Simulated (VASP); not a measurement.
A run of VASP 6.6.1 is set up as follows.

Contents of INCAR:

```
PREC     = Accurate       # precision mode
ENCUT    = 750            # plane-wave cutoff, eV
EDIFF    = 1E-6           # SCF threshold, eV
ISMEAR   = -1             # smearing method
SIGMA    = 0.05           # smearing width, eV
LREAL    = False          # projectors in reciprocal space
LASPH    = True           # aspherical terms in the spheres
NELM     = 120            # most SCF steps
ALGO     = Normal         # electronic algorithm
ISIF     = 2              # what is computed and relaxed
LWAVE    = False          # write WAVECAR
LCHARG   = False          # write CHGCAR
GGA      = PE             # functional
NBANDS   = 13             # bands
GGA_COMPAT= False
```

KPOINTS

```
regular mesh
0
Gamma
  10 10 10
```

File POSCAR:

```
Li2O
1.0
    0.0000000000      2.3112374390      2.3112374390
    2.3112374390      0.0000000000      2.3112374390
    2.3112374390      2.3112374390      0.0000000000
O Li
1 2
Direct
    0.0000000000      0.0000000000      0.0000000000
    0.2500000000      0.2500000000      0.2500000000
    0.7500000000      0.7500000000      0.7500000000
```

Potentials or basis: VASP PAW PBE potentials, release 64 (O, Li_sv).

Launch:

```console
$ cat potpaw_PBE.64/O/POTCAR potpaw_PBE.64/Li_sv/POTCAR > POTCAR
$ mpirun -np 1 vasp_std > vasp.out
```

(1) Predict the pressure.

(2) What does it give for the band gap on the k mesh?

## Answers

(1) -0.1 GPa.

(2) 4.98 eV (least direct gap 5.25 eV).

Cost: the PBE single point behind this (3 atoms in its input) took 42 s of wall time on one MPI rank of Intel Xeon Platinum 8259CL (Skylake/Cascade Lake). The host was shared with other jobs.
